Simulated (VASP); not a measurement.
# Ta5AlB2 (P6/mmm) in VASP: notebook

The runs below take Ta5AlB2 through single point, with PBE.

Program: VASP 6.6.1. These are calculated values, not measurements. Logs are shortened: lines on timing, memory, paths and dates and some standing lists are left out, and cuts for length are marked.

## (1) The cell of the first run

Symmetry: P6/mmm, No. 191, hexagonal system. Conventional cell: a = 4.565 Å, b = 4.565 Å, c = 7.111 Å, α = 90.00°, β = 90.00°, γ = 120.00°. Within 3.0 Å of Ta (site symmetry 3m) lie 1 B at 2.15 Å and 4 Ta at 2.64 to 2.82 Å and 3 Al at 2.99 Å. Ta (site symmetry 6/mmm) has 6 B at 2.64 Å and 12 Ta at 3.40 Å and 2 Al at 3.56 Å within 3.6 Å. Within 3.9 Å of Al (site symmetry 6/mmm) lie 14 Ta at 2.99 to 3.56 Å. B (site symmetry -6m2) has 5 Ta at 2.15 to 2.64 Å and 3 B at 2.64 Å within 2.8 Å.

The cell was generated, and may not be a known phase.

## (2) Single point, PBE

Input file INCAR:

```
SYSTEM = Ta5AlB2
PREC = Accurate ; ENCUT = 500
EDIFF = 1E-6 ; ISMEAR = 0
SIGMA = 0.2 ; LREAL = .False.
LASPH = .True. ; NELM = 120
ALGO = Normal ; ISIF = 2
LWAVE = .False. ; LCHARG = .False.
GGA = PE ; NBANDS = 42
GGA_COMPAT = .False.
```

Input file KPOINTS:

```
Automatic mesh
0
Gamma
  4 4 3
  0 0 0
```

Input file POSCAR:

```
Ta5AlB2
1.0
    4.5652221126      0.0000000000      0.0000000000
   -2.2826110563      3.9535983234      0.0000000000
    0.0000000000      0.0000000000      7.1106072489
Ta Al B
5 1 2
Direct
    0.3333333333      0.6666666667      0.1981649357
    0.6666666667      0.3333333333      0.1981649357
    0.6666666667      0.3333333333      0.8018350643
    0.3333333333      0.6666666667      0.8018350643
    0.0000000000      0.0000000000      0.5000000000
    0.0000000000      0.0000000000      0.0000000000
    0.3333333333      0.6666666667      0.5000000000
    0.6666666667      0.3333333333      0.5000000000
```

Potentials or basis: VASP PAW PBE potentials, release 64 (Ta_pv, Al, B).

Command:

```console
$ cat potpaw_PBE.64/Ta_pv/POTCAR potpaw_PBE.64/Al/POTCAR potpaw_PBE.64/B/POTCAR > POTCAR
$ mpirun -np 1 vasp_std > vasp.out
```

OUTCAR:

```text
SYSTEM = Ta5AlB2
   PREC = Accurate
   ENCUT = 500
   EDIFF = 1E-6
   ISMEAR = 0
   LREAL = .False.
   LASPH = .True.
   NELM = 120
   ISIF = 2
   GGA = PE

 ion  position               nearest neighbor table
   1  0.333  0.667  0.198-   7 2.15   2 2.64   2 2.64   2 2.64   4 2.82   6 2.99   6 2.99   6 2.99
                             5 3.40   5 3.40   5 3.40
   2  0.667  0.333  0.198-   8 2.15   1 2.64   1 2.64   1 2.64   3 2.82   6 2.99   6 2.99   6 2.99
                             5 3.40   5 3.40   5 3.40
   3  0.667  0.333  0.802-   8 2.15   4 2.64   4 2.64   4 2.64   2 2.82   6 2.99   6 2.99   6 2.99
                             5 3.40   5 3.40   5 3.40
   4  0.333  0.667  0.802-   7 2.15   3 2.64   3 2.64   3 2.64   1 2.82   6 2.99   6 2.99   6 2.99
                             5 3.40   5 3.40   5 3.40
   5  0.000  0.000  0.500-   7 2.64   8 2.64   7 2.64   8 2.64   8 2.64   7 2.64   1 3.40   2 3.40
                             3 3.40   4 3.40   2 3.40   3 3.40   4 3.40   1 3.40   2 3.40   1 3.40
   6  0.000  0.000  0.000-   1 2.99   2 2.99   3 2.99   4 2.99   1 2.99   4 2.99   2 2.99   3 2.99
                             2 2.99   3 2.99   1 2.99   4 2.99
   7  0.333  0.667  0.500-   1 2.15   4 2.15   5 2.64   5 2.64   5 2.64
   8  0.667  0.333  0.500-   2 2.15   3 2.15   5 2.64   5 2.64   5 2.64

  LATTYP: Found a hexagonal cell.
 ALAT       =     4.5652221126
 C/A-ratio  =     1.5575599770

  Lattice vectors:

 A1 = (   4.5652221126,   0.0000000000,   0.0000000000)
 A2 = (  -2.2826110563,   3.9535983234,   0.0000000000)
 A3 = (   0.0000000000,   0.0000000000,   7.1106072489)

Analysis of symmetry for initial positions (statically):
=====================================================================
 Subroutine PRICEL returns:
 Original cell was already a primitive cell.

 Routine SETGRP: Setting up the symmetry group for a
 hexagonal supercell.

 Subroutine GETGRP returns: Found 24 space group operations
 (whereof 24 operations were pure point group operations)
 out of a pool of 24 trial point group operations.

The static configuration has the point symmetry D_6h.

Analysis of symmetry for dynamics (positions and initial velocities):
=====================================================================
 Subroutine PRICEL returns:
 Original cell was already a primitive cell.

 Routine SETGRP: Setting up the symmetry group for a
 hexagonal supercell.

 Subroutine GETGRP returns: Found 24 space group operations
 (whereof 24 operations were pure point group operations)
 out of a pool of 24 trial point group operations.

The dynamic configuration has the point symmetry D_6h.

 Subroutine INISYM returns: Found 24 space group operations
 (whereof 24 operations are pure point group operations),
 and found     1 'primitive' translations

----------------------------------------------------------------------------------------

                                     Primitive cell

  volume of cell :     128.3397

  direct lattice vectors                    reciprocal lattice vectors
     4.565222113  0.000000000  0.000000000     0.219047393  0.126467071  0.000000000
    -2.282611056  3.953598323  0.000000000     0.000000000  0.252934142  0.000000000
     0.000000000  0.000000000  7.110607249     0.000000000  0.000000000  0.140634965

  length of vectors
     4.565222113  4.565222113  7.110607249     0.252934142  0.252934142  0.140634965

  position of ions in fractional coordinates (direct lattice)
     0.333333333  0.666666667  0.198164936
     0.666666667  0.333333333  0.198164936
     0.666666667  0.333333333  0.801835064
     0.333333333  0.666666667  0.801835064
     0.000000000  0.000000000  0.500000000
     0.000000000  0.000000000  0.000000000
     0.333333333  0.666666667  0.500000000
     0.666666667  0.333333333  0.500000000

  ion indices of the primitive-cell ions
   primitive index   ion index
                 1           1
                 2           2
                 3           3
                 4           4
                 5           5
                 6           6
                 7           7
                 8           8

----------------------------------------------------------------------------------------

 KPOINTS: Automatic mesh

Automatic generation of k-mesh.
 Grid dimensions read from file:
 generate k-points for:    4    4    3

 Generating k-lattice:

  Cartesian coordinates                     Fractional coordinates (reciprocal lattice)
     0.054761848  0.031616768  0.000000000     0.250000000  0.000000000  0.000000000
     0.000000000  0.063233536  0.000000000     0.000000000  0.250000000  0.000000000
     0.000000000  0.000000000  0.046878322     0.000000000  0.000000000  0.333333333

  Length of vectors
     0.063233536  0.063233536  0.046878322

  Shift w.r.t. Gamma in fractional coordinates (k-lattice)
     0.000000000  0.000000000  0.000000000

 Subroutine IBZKPT returns following result:
 ===========================================

 Found      8 irreducible k-points:

 Following reciprocal coordinates:
            Coordinates               Weight
  0.000000  0.000000  0.000000      1.000000
  0.250000 -0.000000  0.000000      6.000000
  0.500000 -0.000000  0.000000      3.000000
  0.250000  0.250000  0.000000      6.000000
  0.000000  0.000000  0.333333      2.000000
  0.250000 -0.000000  0.333333     12.000000
  0.500000 -0.000000  0.333333      6.000000
  0.250000  0.250000  0.333333     12.000000
   k-points           NKPTS =      8   k-points in BZ     NKDIM =      8   number of bands    NBANDS=     42
   number of dos      NEDOS =    301   number of ions     NIONS =      8
   total plane-waves  NPLWV =  69984
   dimension x,y,z NGX =    36 NGY =   36 NGZ =   54
   dimension x,y,z NGXF=    72 NGYF=   72 NGZF=  108
   ions per type =               5   1   2
   NGX,Y,Z   is equivalent  to a cutoff of  13.11, 13.11, 12.63 a.u.
   NGXF,Y,Z  is equivalent  to a cutoff of  26.22, 26.22, 25.25 a.u.
 SYSTEM =  Ta5AlB2
   PREC   = accura    normal or accurate (medium, high low for compatibility)
   ISTART =      0    job   : 0-new  1-cont  2-samecut
   ICHARG =      2    charge: 1-file 2-atom 10-const
   ISPIN  =      1    spin polarized calculation?
   LNONCOLLINEAR =      F non collinear calculations
   LSORBIT =      F    spin-orbit coupling
   LASPH  =      T    aspherical Exc in radial PAW
   ENCUT  =  500.0 eV  36.75 Ry    6.06 a.u.   8.32  8.32 12.96*2*pi/ulx,y,z
   NELM   =    120;   NELMIN=  2; NELMDL= -5     # of ELM steps
   EDIFF  = 0.1E-05   stopping-criterion for ELM
   LREAL  =      F    real-space projection
   EDIFFG = 0.1E-04   stopping-criterion for IOM
   NSW    =      0    number of steps for IOM
   IBRION =     -1    ionic relax: 0-MD 1-quasi-New 2-CG
   NFREE  =      0    steps in history (QN), initial steepest desc. (CG)
   ISIF   =      2    stress and relaxation
   ISYM   =      2    0-nonsym 1-usesym 2-fastsym
   POTIM  = 0.5000    time-step for ionic-motion
   TEBEG  =    0.0;   TEEND  =   0.0 temperature during run
   PSTRESS=    0.0 pullay stress
   NELECT =      64.0000    total number of electrons
   NUPDOWN=      -1.0000    fix difference up-down
   EMIN   =  10.00;   EMAX   =-10.00  energy-range for DOS
   EFERMI =   0.00;   METHOD = LEGACY
   ISMEAR =     0;   SIGMA  =   0.20  broadening in eV -4-tet -1-fermi 0-gaus
   EFERMI_NEDOS =   21; number of points for ismear=-14 and -15
   IALGO  =     38    algorithm
   IMIX   =      4    mixing-type and parameters
     AMIX     =   0.40;   BMIX     =  1.00
     AMIX_MAG =   1.60;   BMIX_MAG =  1.00
  volume/ion in A,a.u.               =      16.04       108.26
  Fermi-wavevector in a.u.,A,eV,Ry     =   1.298218  2.453277 22.930866  1.685371
  Thomas-Fermi vector in A             =   2.429561
   LORBIT       =      0    0 simple, 1 ext, 2 COOP (PROOUT), +10 PAW based schemes
   GGA     = PE    functional components
   LHFCALC =     F    Hartree Fock is set to
   AEXX    =    0.0000 exact exchange contribution
   IVDW    =     0    specifies the selected vdW correction
   LEPSILON=     F    determine dielectric tensor
   LRPA    =     F    only Hartree local field effects (RPA)
 non-spin polarized calculation
 Gauss-broadening in eV      SIGMA  =   0.20
  energy-cutoff  :      500.00
  volume of cell :      128.34
 maximum number of plane-waves:      3283
 NGX is ok and might be reduce to    36

 number of electron      64.0000009 magnetization

 Free energy of the ion-electron system (eV)
  ---------------------------------------------------
  ext. energy  EPLUGINS =         0.00000000
  ---------------------------------------------------
  free energy    TOTEN  =       -71.49383695 eV

  energy without entropy =      -71.34306017  energy(sigma->0) =      -71.41844856

 E-fermi :   5.5283     XC(G=0): -11.8826

 val. band max:        5.4395578730   @ k =   0.0000   0.0000   0.0000
 cond. band min:       5.5550818812   @ k =   0.5000  -0.0000   0.3333
 fundamental gap:      0.1155240082
 Fermi energy:         5.5282705746

 k-point     1 :       0.0000    0.0000    0.0000
  band No.  band energies     occupation
      1     -29.5436      2.00000
      2     -29.2771      2.00000
      3     -29.2771      2.00000
      4     -28.8454      2.00000
      5     -28.8454      2.00000
      6     -28.7826      2.00000
[... 34 lines left out ...]
     41       7.5294      0.00000
     42       8.4949      0.00000

 k-point     2 :       0.2500   -0.0000    0.0000
  band No.  band energies     occupation
      1     -29.5437      2.00000
      2     -29.2870      2.00000
      3     -29.2826      2.00000
      4     -28.8874      2.00000
      5     -28.8288      2.00000
      6     -28.7391      2.00000
[... 259 lines left out ...]
     41       9.3452      0.00000
     42       9.4049      0.00000

 k-point     8 :       0.2500    0.2500    0.3333
  band No.  band energies     occupation
      1     -29.5472      2.00000
      2     -29.2899      2.00000
      3     -29.2846      2.00000
      4     -28.9568      2.00000
      5     -28.8938      2.00000
      6     -28.5476      2.00000
[... 34 lines left out ...]
     41       8.8011      0.00000
     42       9.3600      0.00000

------------------------ aborting loop because EDIFF is reached ----------------------------------------

  FORCE on cell =-STRESS in cart. coord.  units (eV):
  Direction    XX          YY          ZZ          XY          YZ          ZX
  --------------------------------------------------------------------------------------
  -------------------------------------------------------------------------------------
  Total        0.0657920      0.0657920      0.6311511      0.0000000      0.0000000      0.0000000
  in kB        0.8213386      0.8213386      7.8792125      0.0000000      0.0000000      0.0000000
  external PRESSURE =       3.1739632 kB  Pullay stress =       0.0000000 kB

 VOLUME and BASIS-vectors are now :
 -----------------------------------------------------------------------------
  energy-cutoff  :      500.00
  volume of cell :      128.34
      direct lattice vectors                 reciprocal lattice vectors
     4.565222113  0.000000000  0.000000000     0.219047393  0.126467071  0.000000000
    -2.282611056  3.953598323  0.000000000     0.000000000  0.252934142  0.000000000
     0.000000000  0.000000000  7.110607249     0.000000000  0.000000000  0.140634965

 POSITION                                       TOTAL-FORCE (eV/Angst)
 -----------------------------------------------------------------------------------
     -0.00000      2.63573      1.40907        -0.000000     -0.000000     -0.067686
      2.28261      1.31787      1.40907         0.000000      0.000000     -0.067686
      2.28261      1.31787      5.70153         0.000000      0.000000      0.067686
     -0.00000      2.63573      5.70153         0.000000     -0.000000      0.067686
      0.00000      0.00000      3.55530        -0.000000      0.000000      0.000000
      0.00000      0.00000      0.00000        -0.000000      0.000000      0.000000
     -0.00000      2.63573      3.55530        -0.000000      0.000000      0.000000
      2.28261      1.31787      3.55530        -0.000000      0.000000      0.000000
 -----------------------------------------------------------------------------------
    total drift:                                0.000000      0.000000      0.000000

  FREE ENERGIE OF THE ION-ELECTRON SYSTEM (eV)
  ---------------------------------------------------
  free  energy   TOTEN  =       -71.4938369545 eV

  energy  without entropy=      -71.3430601745  energy(sigma->0) =      -71.41844856
```

Wall time 52 s (1 thread of Intel Xeon 8481C, shared host); peak memory 0.26 GiB.

What came out:

```
Free energy            : -71.4938 eV
Pressure               : 0.3 GPa
Largest force          : 0.068 eV/Å
Band gap on the k mesh : zero (bands 32 and 33 overlap by 0.65 eV)
```

Forces on the atoms (eV/Å):
```
Ta   0.000  0.000 -0.068
Ta   0.000  0.000 -0.068
Ta   0.000  0.000  0.068
Ta   0.000  0.000  0.068
Ta   0.000  0.000  0.000
Al   0.000  0.000  0.000
B    0.000  0.000  0.000
B    0.000  0.000  0.000
```

Caveat: the k points lie up to 0.40 Å⁻¹ apart, too coarse for converged energies and pressures of a metal; spin-orbit coupling is left out, which moves the levels of the heavy elements.

(Part 1 of 2 ends here.)

The gap in the log of VASP goes by the Fermi energy; the results here count the filled bands.